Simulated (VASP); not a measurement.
# Nb (Im-3m) in VASP: single point with LDA

Aim: the single point of Nb with LDA.

All numbers are computed with VASP 6.6.1; they aren't measurements. Logs are shortened: lines on timing, memory, paths and dates and some standing lists are left out, and cuts for length are marked.

### Step 1. The cell of the first run

Symmetry: Im-3m, No. 229, cubic system. The conventional cell has a = 3.250 Å, b = 3.250 Å, c = 3.250 Å, α = 90.00°, β = 90.00°, γ = 90.00°. Nb (site symmetry m-3m) has 14 Nb at 2.81 to 3.25 Å within 3.7 Å.

### Step 2. Single point, LDA

INCAR reads:

```
PREC     = Accurate       # precision mode
ENCUT    = 500            # plane-wave cutoff, eV
EDIFF    = 1E-6           # SCF threshold, eV
ISMEAR   = -1             # smearing method
SIGMA    = 0.15           # smearing width, eV
LREAL    = False          # projectors in reciprocal space
LASPH    = True           # aspherical terms in the spheres
NELM     = 120            # most SCF steps
ALGO     = Normal         # electronic algorithm
ISIF     = 2              # what is computed and relaxed
LWAVE    = False          # write WAVECAR
LCHARG   = False          # write CHGCAR
NBANDS   = 12             # bands
GGA_COMPAT= False
```

KPOINTS reads:

```
Automatic mesh
0
Gamma
  16 16 16
```

POSCAR reads:

```
Nb
1.0
   -1.6248892032      1.6248892032      1.6248892032
    1.6248892032     -1.6248892032      1.6248892032
    1.6248892032      1.6248892032     -1.6248892032
Nb
1
Direct
    0.0000000000      0.0000000000      0.0000000000
```

Potentials or basis: VASP PAW LDA potentials, release 64 (Nb_sv).

Launch:

```console
$ cat potpaw_LDA.64/Nb_sv/POTCAR > POTCAR
$ mpirun -np 1 vasp_std > vasp.out
```

OUTCAR:

```text
PREC = Accurate
   ENCUT = 500
   EDIFF = 1E-6
   ISMEAR = -1
   LREAL = False
   LASPH = True
   NELM = 120
   ISIF = 2

 ion  position               nearest neighbor table
   1  0.000  0.000  0.000-

  LATTYP: Found a body centered cubic cell.
 ALAT       =     3.2497784064

  Lattice vectors:

 A1 = (  -1.6248892032,   1.6248892032,   1.6248892032)
 A2 = (   1.6248892032,  -1.6248892032,   1.6248892032)
 A3 = (   1.6248892032,   1.6248892032,  -1.6248892032)

Analysis of symmetry for initial positions (statically):
=====================================================================
 Subroutine PRICEL returns:
 Original cell was already a primitive cell.

 Routine SETGRP: Setting up the symmetry group for a
 body centered cubic supercell.

 Subroutine GETGRP returns: Found 48 space group operations
 (whereof 48 operations were pure point group operations)
 out of a pool of 48 trial point group operations.

The static configuration has the point symmetry O_h .

Analysis of symmetry for dynamics (positions and initial velocities):
=====================================================================
 Subroutine PRICEL returns:
 Original cell was already a primitive cell.

 Routine SETGRP: Setting up the symmetry group for a
 body centered cubic supercell.

 Subroutine GETGRP returns: Found 48 space group operations
 (whereof 48 operations were pure point group operations)
 out of a pool of 48 trial point group operations.

The dynamic configuration has the point symmetry O_h .

 Subroutine INISYM returns: Found 48 space group operations
 (whereof 48 operations are pure point group operations),
 and found     1 'primitive' translations

----------------------------------------------------------------------------------------

                                     Primitive cell

  volume of cell :      17.1606

  direct lattice vectors                    reciprocal lattice vectors
    -1.624889203  1.624889203  1.624889203     0.000000000  0.307713288  0.307713288
     1.624889203 -1.624889203  1.624889203     0.307713288  0.000000000  0.307713288
     1.624889203  1.624889203 -1.624889203     0.307713288  0.307713288  0.000000000

  length of vectors
     2.814390657  2.814390657  2.814390657     0.435172306  0.435172306  0.435172306

  position of ions in fractional coordinates (direct lattice)
     0.000000000  0.000000000  0.000000000

  ion indices of the primitive-cell ions
   primitive index   ion index
                 1           1

----------------------------------------------------------------------------------------

 KPOINTS: Automatic mesh

Automatic generation of k-mesh.
 Grid dimensions read from file:
 generate k-points for:   16   16   16

 Generating k-lattice:

  Cartesian coordinates                     Fractional coordinates (reciprocal lattice)
     0.000000000  0.019232081  0.019232081     0.062500000  0.000000000  0.000000000
     0.019232081  0.000000000  0.019232081     0.000000000  0.062500000  0.000000000
     0.019232081  0.019232081  0.000000000     0.000000000  0.000000000  0.062500000

  Length of vectors
     0.027198269  0.027198269  0.027198269

  Shift w.r.t. Gamma in fractional coordinates (k-lattice)
     0.000000000  0.000000000  0.000000000

 Subroutine IBZKPT returns following result:
 ===========================================

 Found    145 irreducible k-points:

 Following reciprocal coordinates:
            Coordinates               Weight
  0.000000  0.000000  0.000000      1.000000
  0.062500  0.000000  0.000000     12.000000
  0.125000  0.000000  0.000000     12.000000
  0.187500  0.000000  0.000000     12.000000
  0.250000  0.000000  0.000000     12.000000
  0.312500  0.000000  0.000000     12.000000
[... 16 lines left out ...]
  0.187500  0.187500  0.000000     24.000000
  0.250000  0.187500 -0.000000     48.000000
 [... further k-points ...]
   k-points           NKPTS =    145   k-points in BZ     NKDIM =    145   number of bands    NBANDS=     12
   number of dos      NEDOS =    301   number of ions     NIONS =      1
   total plane-waves  NPLWV =  13824
   dimension x,y,z NGX =    24 NGY =   24 NGZ =   24
   dimension x,y,z NGXF=    48 NGYF=   48 NGZF=   48
   ions per type =               1
   NGX,Y,Z   is equivalent  to a cutoff of  14.18, 14.18, 14.18 a.u.
   NGXF,Y,Z  is equivalent  to a cutoff of  28.35, 28.35, 28.35 a.u.
 SYSTEM =  unknown system
   PREC   = accura    normal or accurate (medium, high low for compatibility)
   ISTART =      0    job   : 0-new  1-cont  2-samecut
   ICHARG =      2    charge: 1-file 2-atom 10-const
   ISPIN  =      1    spin polarized calculation?
   LNONCOLLINEAR =      F non collinear calculations
   LSORBIT =      F    spin-orbit coupling
   LASPH  =      T    aspherical Exc in radial PAW
   ENCUT  =  500.0 eV  36.75 Ry    6.06 a.u.   5.13  5.13  5.13*2*pi/ulx,y,z
   NELM   =    120;   NELMIN=  2; NELMDL= -5     # of ELM steps
   EDIFF  = 0.1E-05   stopping-criterion for ELM
   LREAL  =      F    real-space projection
   EDIFFG = 0.1E-04   stopping-criterion for IOM
   NSW    =      0    number of steps for IOM
   IBRION =     -1    ionic relax: 0-MD 1-quasi-New 2-CG
   NFREE  =      0    steps in history (QN), initial steepest desc. (CG)
   ISIF   =      2    stress and relaxation
   ISYM   =      2    0-nonsym 1-usesym 2-fastsym
   POTIM  = 0.5000    time-step for ionic-motion
   TEBEG  =    0.0;   TEEND  =   0.0 temperature during run
   PSTRESS=    0.0 pullay stress
   NELECT =      13.0000    total number of electrons
   NUPDOWN=      -1.0000    fix difference up-down
   EMIN   =  10.00;   EMAX   =-10.00  energy-range for DOS
   EFERMI =   0.00;   METHOD = LEGACY
   ISMEAR =    -1;   SIGMA  =   0.15  broadening in eV -4-tet -1-fermi 0-gaus
   EFERMI_NEDOS =   21; number of points for ismear=-14 and -15
   IALGO  =     38    algorithm
   IMIX   =      4    mixing-type and parameters
     AMIX     =   0.40;   BMIX     =  1.00
     AMIX_MAG =   1.60;   BMIX_MAG =  1.00
  volume/ion in A,a.u.               =      17.16       115.81
  Fermi-wavevector in a.u.,A,eV,Ry     =   1.492378  2.820186 30.302792  2.227192
  Thomas-Fermi vector in A             =   2.604914
   LORBIT       =      0    0 simple, 1 ext, 2 COOP (PROOUT), +10 PAW based schemes
   GGA     = CA    functional components
   LHFCALC =     F    Hartree Fock is set to
   AEXX    =    0.0000 exact exchange contribution
   IVDW    =     0    specifies the selected vdW correction
   LEPSILON=     F    determine dielectric tensor
   LRPA    =     F    only Hartree local field effects (RPA)
 non-spin polarized calculation
  energy-cutoff  :      500.00
  volume of cell :       17.16
 maximum number of plane-waves:       466
 NGX is ok and might be reduce to    24

 number of electron      13.0000001 magnetization

 Free energy of the ion-electron system (eV)
  ---------------------------------------------------
  ext. energy  EPLUGINS =         0.00000000
  ---------------------------------------------------
  free energy    TOTEN  =       -11.30792983 eV

  energy without entropy =      -11.21296859  energy(sigma->0) =      -11.26044921

 E-fermi :  11.7199     XC(G=0): -12.9652

 val. band max:       11.7037159329   @ k =  -0.1250   0.1875   0.0625
 cond. band min:      11.7319015010   @ k =  -0.2500   0.3750   0.1250
 fundamental gap:      0.0281855681
 Fermi energy:        11.7199066652

 k-point     1 :       0.0000    0.0000    0.0000
  band No.  band energies     occupation
      1     -42.3244      2.00000
      2     -17.6595      2.00000
      3     -17.6595      2.00000
      4     -17.6595      2.00000
      5       5.6790      2.00000
      6      12.0089      0.25424
      7      12.0089      0.25424
      8      12.0089      0.25424
      9      15.0750      0.00000
     10      15.0750      0.00000
     11      26.0517      0.00000
     12      26.0517      0.00000

 k-point     2 :       0.0625    0.0000    0.0000
  band No.  band energies     occupation
      1     -42.3131      2.00000
      2     -17.7258      2.00000
      3     -17.6794      2.00000
      4     -17.6601      2.00000
      5       5.8508      2.00000
      6      11.9017      0.45882
      7      11.9841      0.29327
      8      12.1742      0.09228
      9      14.9065      0.00000
     10      15.0745      0.00000
     11      26.1975      0.00000
     12      26.3480      0.00000

 k-point     3 :       0.1250    0.0000    0.0000
  band No.  band energies     occupation
      1     -42.2807      2.00000
      2     -17.9119      2.00000
      3     -17.7356      2.00000
      4     -17.6619      2.00000
      5       6.3337      2.00000
      6      11.6122      1.34442
      7      11.8744      0.52610
      8      12.6625      0.00372
      9      14.5838      0.00000
     10      15.0844      0.00000
     11      26.5406      0.00000
     12      27.2013      0.00000
[... 286 lines left out ...]
 k-point    23 :       0.1875    0.1875    0.0000
  band No.  band energies     occupation
      1     -42.1017      2.00000
      2     -18.7570      2.00000
      3     -18.0450      2.00000
      4     -17.7780      2.00000
      5       8.6461      2.00000
      6      10.5088      1.99938
      7      10.9844      1.98527
      8      14.2308      0.00000
      9      15.7990      0.00000
     10      16.5484      0.00000
     11      26.1950      0.00000
     12      27.6561      0.00000

 k-point    24 :       0.2500    0.1875   -0.0000
  band No.  band energies     occupation
      1     -42.0552      2.00000
      2     -18.9161      2.00000
      3     -18.1786      2.00000
      4     -17.7995      2.00000
      5       8.8732      2.00000
      6      10.2801      1.99986
      7      11.2892      1.89283
      8      14.4790      0.00000
      9      15.9292      0.00000
     10      17.9806      0.00000
     11      25.2147      0.00000
     12      26.9411      0.00000

 [... further k-points ...]

------------------------ aborting loop because EDIFF is reached ----------------------------------------

  FORCE on cell =-STRESS in cart. coord.  units (eV):
  Direction    XX          YY          ZZ          XY          YZ          ZX
  --------------------------------------------------------------------------------------
  -------------------------------------------------------------------------------------
  Total       -0.0235247     -0.0235247     -0.0235247      0.0000000     -0.0000000      0.0000000
  in kB       -2.1963570     -2.1963570     -2.1963570      0.0000000     -0.0000000      0.0000000
  external PRESSURE =      -2.1963570 kB  Pullay stress =       0.0000000 kB

 VOLUME and BASIS-vectors are now :
 -----------------------------------------------------------------------------
  energy-cutoff  :      500.00
  volume of cell :       17.16
      direct lattice vectors                 reciprocal lattice vectors
    -1.624889203  1.624889203  1.624889203     0.000000000  0.307713288  0.307713288
     1.624889203 -1.624889203  1.624889203     0.307713288  0.000000000  0.307713288
     1.624889203  1.624889203 -1.624889203     0.307713288  0.307713288  0.000000000

 POSITION                                       TOTAL-FORCE (eV/Angst)
 -----------------------------------------------------------------------------------
      0.00000      0.00000      0.00000        -0.000000     -0.000000      0.000000
 -----------------------------------------------------------------------------------
    total drift:                                0.000000      0.000000     -0.000000

  FREE ENERGIE OF THE ION-ELECTRON SYSTEM (eV)
  ---------------------------------------------------
  free  energy   TOTEN  =       -11.3079298263 eV

  energy  without entropy=      -11.2129685911  energy(sigma->0) =      -11.26044921
```

Run time: 30 s. Hardware: 1 thread of Intel Xeon 8481C, shared host; peak memory 0.15 GiB.

Results:

```yaml
Free_energy: -11.3079 eV
Pressure: -0.2 GPa
Band_gap_on_the_k_mesh: zero (an odd number of electrons rules out a gap without spin polarisation)
```

The gap in the log of VASP goes by the Fermi energy; the results here count the filled bands.